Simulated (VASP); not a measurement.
# Mg7Se (P-3m1) in VASP: relaxation of cell and atoms with PBE

Aim: the relaxation of cell and atoms of Mg7Se with PBE.

Program: VASP 6.6.1. These are calculated values, not measurements. Logs are shortened: lines on timing, memory, paths and dates and some standing lists are left out, and cuts for length are marked.

**1. The cell of the first run**

Symmetry: P-3m1, No. 164, trigonal system. The conventional cell has a = 3.527 Å, b = 3.527 Å, c = 17.776 Å, α = 90.00°, β = 90.00°, γ = 120.00°. Mg (site symmetry 3m) has 12 Mg at 3.12 to 3.53 Å within 4.1 Å. Mg (site symmetry -3m) has 12 Mg at 3.14 to 3.53 Å within 4.1 Å. Mg (site symmetry 3m) has 3 Se at 2.65 Å and 9 Mg at 3.17 to 3.53 Å within 3.6 Å. Mg (site symmetry 3m) has 12 Mg at 3.12 to 3.53 Å and 1 Se at 4.14 Å within 4.2 Å. Se (site symmetry -3m) has 6 Mg at 2.65 Å and 6 Se at 3.53 Å within 3.6 Å.

**2. Relaxation of cell and atoms, PBE**

INCAR

```
ALGO = Normal ; EDIFF = 1E-6
EDIFFG = -0.01 ; ENCUT = 600
GGA = PE ; IBRION = 2
ISIF = 3 ; ISMEAR = 0
LASPH = T ; LCHARG = F
LREAL = F ; LWAVE = F
NELM = 60 ; NSW = 100
PREC = Accurate ; SIGMA = 0.1
```

KPOINTS

```
k-points
0
Gamma
  12 12 2
```

POSCAR

```
Mg7Se
1.0
    3.5272304144      0.0000000000      0.0000000000
   -1.7636152072      3.0546711439      0.0000000000
    0.0000000000      0.0000000000     17.7756236010
Mg Se
7 1
Direct
    0.3333333333      0.6666666667      0.3656014479
    0.0000000000      0.0000000000      0.5000000000
    0.6666666667      0.3333333333      0.6343985521
    0.6666666667      0.3333333333      0.9042636540
    0.0000000000      0.0000000000      0.7672775890
    0.3333333333      0.6666666667      0.0957363460
    0.0000000000      0.0000000000      0.2327224110
    0.0000000000      0.0000000000      0.0000000000
```

Potentials or basis: VASP PAW PBE potentials, release 64 (Mg, Se).

Launch:

```
> cat potpaw_PBE.64/Mg/POTCAR potpaw_PBE.64/Se/POTCAR > POTCAR
> mpirun -np 1 vasp_std > vasp.out
```

OUTCAR:

```text
EDIFF = 1E-6
   EDIFFG = -0.01
   ENCUT = 600
   GGA = PE
   IBRION = 2
   ISIF = 3
   ISMEAR = 0
   LASPH = T
   LREAL = F
   NELM = 60
   NSW = 100
   PREC = Accurate

 ion  position               nearest neighbor table
   1  0.333  0.667  0.366-   7 3.12   7 3.12   7 3.12   2 3.14   2 3.14   2 3.14
   2  0.000  0.000  0.500-   1 3.14   3 3.14   3 3.14   1 3.14   3 3.14   1 3.14
   3  0.667  0.333  0.634-   5 3.12   5 3.12   5 3.12   2 3.14   2 3.14   2 3.14
   4  0.667  0.333  0.904-   8 2.65   8 2.65   8 2.65   5 3.17   5 3.17   5 3.17
   5  0.000  0.000  0.767-   3 3.12   3 3.12   3 3.12   4 3.17   4 3.17   4 3.17
   6  0.333  0.667  0.096-   8 2.65   8 2.65   8 2.65   7 3.17   7 3.17   7 3.17
   7  0.000  0.000  0.233-   1 3.12   1 3.12   1 3.12   6 3.17   6 3.17   6 3.17
   8  0.000  0.000  0.000-   4 2.65   6 2.65   4 2.65   6 2.65   4 2.65   6 2.65

  LATTYP: Found a hexagonal cell.
 ALAT       =     3.5272304144
 C/A-ratio  =     5.0395413717

  Lattice vectors:

 A1 = (   3.5272304144,   0.0000000000,   0.0000000000)
 A2 = (  -1.7636152072,   3.0546711439,   0.0000000000)
 A3 = (   0.0000000000,   0.0000000000,  17.7756236010)

Analysis of symmetry for initial positions (statically):
=====================================================================
 Subroutine PRICEL returns:
 Original cell was already a primitive cell.

 Routine SETGRP: Setting up the symmetry group for a
 hexagonal supercell.

 Subroutine GETGRP returns: Found 12 space group operations
 (whereof 12 operations were pure point group operations)
 out of a pool of 24 trial point group operations.

The static configuration has the point symmetry D_3d.

Analysis of symmetry for dynamics (positions and initial velocities):
=====================================================================
 Subroutine PRICEL returns:
 Original cell was already a primitive cell.

 Routine SETGRP: Setting up the symmetry group for a
 hexagonal supercell.

 Subroutine GETGRP returns: Found 12 space group operations
 (whereof 12 operations were pure point group operations)
 out of a pool of 24 trial point group operations.

The dynamic configuration has the point symmetry D_3d.

 Subroutine INISYM returns: Found 12 space group operations
 (whereof 12 operations are pure point group operations),
 and found     1 'primitive' translations

----------------------------------------------------------------------------------------

                                     Primitive cell

  volume of cell :     191.5240

  direct lattice vectors                    reciprocal lattice vectors
     3.527230414  0.000000000  0.000000000     0.283508556  0.163683741  0.000000000
    -1.763615207  3.054671144  0.000000000     0.000000000  0.327367482  0.000000000
     0.000000000  0.000000000 17.775623601     0.000000000  0.000000000  0.056256817

  length of vectors
     3.527230414  3.527230414 17.775623601     0.327367482  0.327367482  0.056256817

  position of ions in fractional coordinates (direct lattice)
     0.333333333  0.666666667  0.365601448
     0.000000000  0.000000000  0.500000000
     0.666666667  0.333333333  0.634398552
     0.666666667  0.333333333  0.904263654
     0.000000000  0.000000000  0.767277589
     0.333333333  0.666666667  0.095736346
     0.000000000  0.000000000  0.232722411
     0.000000000  0.000000000  0.000000000

  ion indices of the primitive-cell ions
   primitive index   ion index
                 1           1
                 2           2
                 3           3
                 4           4
                 5           5
                 6           6
                 7           7
                 8           8

----------------------------------------------------------------------------------------

 KPOINTS: k-points

Automatic generation of k-mesh.
 Grid dimensions read from file:
 generate k-points for:   12   12    2

 Generating k-lattice:

  Cartesian coordinates                     Fractional coordinates (reciprocal lattice)
     0.023625713  0.013640312  0.000000000     0.083333333  0.000000000  0.000000000
     0.000000000  0.027280623  0.000000000     0.000000000  0.083333333  0.000000000
     0.000000000  0.000000000  0.028128408     0.000000000  0.000000000  0.500000000

  Length of vectors
     0.027280623  0.027280623  0.028128408

  Shift w.r.t. Gamma in fractional coordinates (k-lattice)
     0.000000000  0.000000000  0.000000000

 Subroutine IBZKPT returns following result:
 ===========================================

 Found     38 irreducible k-points:

 Following reciprocal coordinates:
            Coordinates               Weight
  0.000000  0.000000  0.000000      1.000000
  0.083333 -0.000000  0.000000      6.000000
  0.166667 -0.000000  0.000000      6.000000
  0.250000 -0.000000  0.000000      6.000000
  0.333333 -0.000000  0.000000      6.000000
  0.416667  0.000000  0.000000      6.000000
[... 16 lines left out ...]
  0.250000 -0.000000  0.500000      6.000000
  0.333333 -0.000000  0.500000      6.000000
 [... further k-points ...]
   k-points           NKPTS =     38   k-points in BZ     NKDIM =     38   number of bands    NBANDS=     15
   number of dos      NEDOS =    301   number of ions     NIONS =      8
   total plane-waves  NPLWV = 112896
   dimension x,y,z NGX =    28 NGY =   28 NGZ =  144
   dimension x,y,z NGXF=    56 NGYF=   56 NGZF=  288
   ions per type =               7   1
   NGX,Y,Z   is equivalent  to a cutoff of  13.20, 13.20, 13.47 a.u.
   NGXF,Y,Z  is equivalent  to a cutoff of  26.39, 26.39, 26.94 a.u.
 SYSTEM =  unknown system
   PREC   = accura    normal or accurate (medium, high low for compatibility)
   ISTART =      0    job   : 0-new  1-cont  2-samecut
   ICHARG =      2    charge: 1-file 2-atom 10-const
   ISPIN  =      1    spin polarized calculation?
   LNONCOLLINEAR =      F non collinear calculations
   LSORBIT =      F    spin-orbit coupling
   LASPH  =      T    aspherical Exc in radial PAW
   ENCUT  =  600.0 eV  44.10 Ry    6.64 a.u.   7.04  7.04 35.50*2*pi/ulx,y,z
   NELM   =     60;   NELMIN=  2; NELMDL= -5     # of ELM steps
   EDIFF  = 0.1E-05   stopping-criterion for ELM
   LREAL  =      F    real-space projection
   EDIFFG = -.1E-01   stopping-criterion for IOM
   NSW    =    100    number of steps for IOM
   IBRION =      2    ionic relax: 0-MD 1-quasi-New 2-CG
   NFREE  =      1    steps in history (QN), initial steepest desc. (CG)
   ISIF   =      3    stress and relaxation
   ISYM   =      2    0-nonsym 1-usesym 2-fastsym
   POTIM  = 0.5000    time-step for ionic-motion
   TEBEG  =    0.0;   TEEND  =   0.0 temperature during run
   PSTRESS=    0.0 pullay stress
   NELECT =      20.0000    total number of electrons
   NUPDOWN=      -1.0000    fix difference up-down
   EMIN   =  10.00;   EMAX   =-10.00  energy-range for DOS
   EFERMI =   0.00;   METHOD = LEGACY
   ISMEAR =     0;   SIGMA  =   0.10  broadening in eV -4-tet -1-fermi 0-gaus
   EFERMI_NEDOS =   21; number of points for ismear=-14 and -15
   IALGO  =     38    algorithm
   IMIX   =      4    mixing-type and parameters
     AMIX     =   0.40;   BMIX     =  1.00
     AMIX_MAG =   1.60;   BMIX_MAG =  1.00
  volume/ion in A,a.u.               =      23.94       161.56
  Fermi-wavevector in a.u.,A,eV,Ry     =   0.770922  1.456831  8.086225  0.594321
  Thomas-Fermi vector in A             =   1.872230
   LORBIT       =      0    0 simple, 1 ext, 2 COOP (PROOUT), +10 PAW based schemes
   GGA     = PE    functional components
   LHFCALC =     F    Hartree Fock is set to
   AEXX    =    0.0000 exact exchange contribution
   IVDW    =     0    specifies the selected vdW correction
   LEPSILON=     F    determine dielectric tensor
   LRPA    =     F    only Hartree local field effects (RPA)
 conjugate gradient relaxation of ions
 non-spin polarized calculation
 Gauss-broadening in eV      SIGMA  =   0.10
  energy-cutoff  :      600.00
  volume of cell :      191.52
 maximum number of plane-waves:      6425
   NGX = 15   NGY = 15   NGZ = 71

--------------------------------------- Ionic step        1  -------------------------------------------

 number of electron      20.0000001 magnetization

 Free energy of the ion-electron system (eV)
  ---------------------------------------------------
  ext. energy  EPLUGINS =         0.00000000
  ---------------------------------------------------
  free energy    TOTEN  =       -15.15803669 eV

  energy without entropy =      -15.14329718  energy(sigma->0) =      -15.15066694

------------------------ aborting loop because EDIFF is reached ----------------------------------------

  FORCE on cell =-STRESS in cart. coord.  units (eV):
  Direction    XX          YY          ZZ          XY          YZ          ZX
  --------------------------------------------------------------------------------------
  -------------------------------------------------------------------------------------
  Total       -0.2850171     -0.2850171      1.8587907      0.0000000     -0.0000000      0.0000000
  in kB       -2.3842860     -2.3842860     15.5495540      0.0000000     -0.0000000      0.0000000
  external PRESSURE =       3.5936607 kB  Pullay stress =       0.0000000 kB
[... 107 lines left out ...]
  FREE ENERGIE OF THE ION-ELECTRON SYSTEM (eV)
  ---------------------------------------------------
  free  energy   TOTEN  =       -15.1801549902 eV

  energy  without entropy=      -15.1666006832  energy(sigma->0) =      -15.17337784

[... ionic steps 4 to 10 ...]

--------------------------------------- Ionic step       11  -------------------------------------------

 number of electron      19.9999999 magnetization

------------------------ aborting loop because EDIFF is reached ----------------------------------------

  FORCE on cell =-STRESS in cart. coord.  units (eV):
  Direction    XX          YY          ZZ          XY          YZ          ZX
  --------------------------------------------------------------------------------------
  -------------------------------------------------------------------------------------
  Total        0.0321714      0.0321714     -0.0661997      0.0000000      0.0000000     -0.0000000
  in kB        0.2669560      0.2669560     -0.5493192      0.0000000      0.0000000     -0.0000000
  external PRESSURE =      -0.0051357 kB  Pullay stress =       0.0000000 kB
[... 69 lines left out ...]
  energy  without entropy=      -15.1774480766  energy(sigma->0) =      -15.18423813

--------------------------------------- Ionic step       13  -------------------------------------------

 number of electron      19.9999999 magnetization

 Free energy of the ion-electron system (eV)
  ---------------------------------------------------
  ext. energy  EPLUGINS =         0.00000000
  ---------------------------------------------------
  free energy    TOTEN  =       -15.19105373 eV

  energy without entropy =      -15.17755607  energy(sigma->0) =      -15.18430490

 E-fermi :   2.6649     XC(G=0):  -8.4460

 val. band max:        2.6454735277   @ k =   0.3333   0.1667   0.5000
 cond. band min:       2.6810873684   @ k =   0.3333   0.0833   0.0000
 fundamental gap:      0.0356138408
 Fermi energy:         2.6649202507

 k-point     1 :       0.0000    0.0000    0.0000
  band No.  band energies     occupation
      1     -11.6735      2.00000
      2      -4.0375      2.00000
      3      -3.6176      2.00000
      4      -2.8410      2.00000
      5      -2.5698      2.00000
      6      -0.8702      2.00000
      7      -0.5342      2.00000
      8       1.6767      2.00000
      9       2.0941      2.00000
     10       2.0941      2.00000
     11       2.8614      0.00545
     12       5.7772      0.00000
     13       6.1316      0.00000
     14       7.5282      0.00000
     15       9.8430      0.00000
[... 397 lines left out ...]
 k-point    24 :       0.3333   -0.0000    0.5000
  band No.  band energies     occupation
      1     -10.7537      2.00000
      2      -2.5382      2.00000
      3      -2.3619      2.00000
      4      -1.7153      2.00000
      5      -1.3810      2.00000
      6      -0.3457      2.00000
      7       0.1602      2.00000
      8       1.0156      2.00000
      9       1.8169      2.00000
     10       2.5216      1.95726
     11       3.4649      0.00000
     12       3.8053      0.00000
     13       4.0471      0.00000
     14       5.0410      0.00000
     15       5.2251      0.00000

 [... further k-points ...]

------------------------ aborting loop because EDIFF is reached ----------------------------------------

  FORCE on cell =-STRESS in cart. coord.  units (eV):
  Direction    XX          YY          ZZ          XY          YZ          ZX
  --------------------------------------------------------------------------------------
  -------------------------------------------------------------------------------------
  Total        0.0444129      0.0444129      0.0640770      0.0000000      0.0000000      0.0000000
  in kB        0.3687676      0.3687676      0.5320418      0.0000000      0.0000000      0.0000000
  external PRESSURE =       0.4231923 kB  Pullay stress =       0.0000000 kB
[... 23 lines left out ...]
  FREE ENERGIE OF THE ION-ELECTRON SYSTEM (eV)
  ---------------------------------------------------
  free  energy   TOTEN  =       -15.1910537336 eV

  energy  without entropy=      -15.1775560661  energy(sigma->0) =      -15.18430490

 reached required accuracy - stopping structural energy minimisation
```

Wall time 21 min (1 thread of Intel Xeon Platinum 8259CL at 2.50GHz (Skylake/Cascade Lake), shared host); peak memory 0.43 GiB.

What came out:

```yaml
Free_energy: -15.1911 eV
Relaxed_volume: 24.12 Å³/atom
Relaxed_cell: a = 3.499 Å, b = 3.499 Å, c = 18.195 Å, α = 90.00°, β = 90.00°, γ = 120.00°
Space_group_after_relaxing_to_0.1_Å: P-3m1 (No. 164)
Energy_gained_by_relaxing: 4.1 meV/atom
Ionic_steps: 13
Pressure_after_relaxing: 0.0 GPa
Largest_force_after_relaxing: 0.007 eV/Å
Band_gap_on_the_k_mesh: zero (bands 10 and 11 overlap by 1.25 eV)
```

Forces on the atoms (eV/Å):
```
Mg   0.000  0.000 -0.007
Mg   0.000  0.000  0.000
Mg   0.000  0.000  0.007
Mg   0.000  0.000 -0.006
Mg   0.000  0.000 -0.003
Mg   0.000  0.000  0.006
Mg   0.000  0.000  0.003
Se   0.000  0.000  0.000
```

Step by step:
| step | energy change (eV) | largest force (eV/Å) | pressure (GPa) | volume (Å³) |
| --- | --- | --- | --- | --- |
| 1 | 0.0000 | 0.1007 | 0.36 | 191.52 |
| 2 | -0.0171 | 0.0971 | -0.02 | 193.01 |
| 3 | -0.0221 | 0.1401 | -0.36 | 194.40 |
| 4 | -0.0269 | 0.0763 | -0.11 | 193.11 |
| 5 | -0.0276 | 0.0751 | 0.04 | 192.37 |
| 6 | -0.0290 | 0.0654 | 0.07 | 192.43 |
| 7 | -0.0304 | 0.0424 | 0.12 | 192.57 |
| 8 | -0.0314 | 0.0351 | 0.01 | 193.15 |
| 9 | -0.0319 | 0.0338 | -0.12 | 193.86 |
| 10 | -0.0325 | 0.0281 | -0.08 | 193.53 |
| 11 | -0.0329 | 0.0200 | 0.00 | 193.08 |
| 12 | -0.0330 | 0.0128 | 0.03 | 193.01 |
| 13 | -0.0330 | 0.0073 | 0.04 | 192.96 |

Final structure:
```
CELL_PARAMETERS angstrom
3.49938 0.00000 0.00000
-1.74969 3.03056 0.00000
0.00000 0.00000 18.19503
ATOMIC_POSITIONS crystal
Mg 0.33333 0.66667 0.36395
Mg 0.00000 0.00000 0.50000
Mg 0.66667 0.33333 0.63605
Mg 0.66667 0.33333 0.90615
Mg 0.00000 0.00000 0.77096
Mg 0.33333 0.66667 0.09385
Mg 0.00000 0.00000 0.22904
Se 0.00000 0.00000 0.00000
```

The gap in the log of VASP goes by the Fermi energy; the results here count the filled bands.